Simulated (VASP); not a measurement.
Input of a VASP 6.6.1 run:

File INCAR:

```
SYSTEM = LiCaCl3
PREC = Accurate
ENCUT = 750
EDIFF = 1E-6
ISMEAR = 0
SIGMA = 0.02
LREAL = .FALSE.
LASPH = .TRUE.
NELM = 120
ALGO = Normal
ISIF = 2
LWAVE = .FALSE.
LCHARG = .FALSE.
GGA = PE
NBANDS = 25
GGA_COMPAT = .FALSE.
```

Contents of KPOINTS:

```
Automatic mesh
0
G
  5 5 5
  0 0 0
```

The input POSCAR:

```
LiCaCl3
1.0
    4.7312495098      0.0000000000      0.0000000000
    0.0000000000      4.7312495098      0.0000000000
    0.0000000000      0.0000000000      4.7312495098
Ca Li Cl
1 1 3
Direct
    0.0000000000      0.0000000000      0.0000000000
    0.5000000000      0.5000000000      0.5000000000
    0.5000000000      0.5000000000      0.0000000000
    0.0000000000      0.5000000000      0.5000000000
    0.5000000000      0.0000000000      0.5000000000
```

Potentials or basis: VASP PAW PBE potentials, release 64 (Ca_sv, Li_sv, Cl).

Run with:

```bash
$ cat potpaw_PBE.64/Ca_sv/POTCAR potpaw_PBE.64/Li_sv/POTCAR potpaw_PBE.64/Cl/POTCAR > POTCAR
$ mpirun -np 1 vasp_std > vasp.out
```

Q: What does it give for the band gap on the k mesh?

A: 3.51 eV (least direct gap 3.64 eV).

Q: What does it give for the pressure?

A: 0.0 GPa.

Caveat: an odd mesh through Γ misses points on the zone boundary, where band edges can lie.

Timing: the PBE single point behind this (5 atoms in its input) took 43 s (wall time) on one MPI rank of Intel Xeon (Emerald Rapids). The host was shared with other jobs.
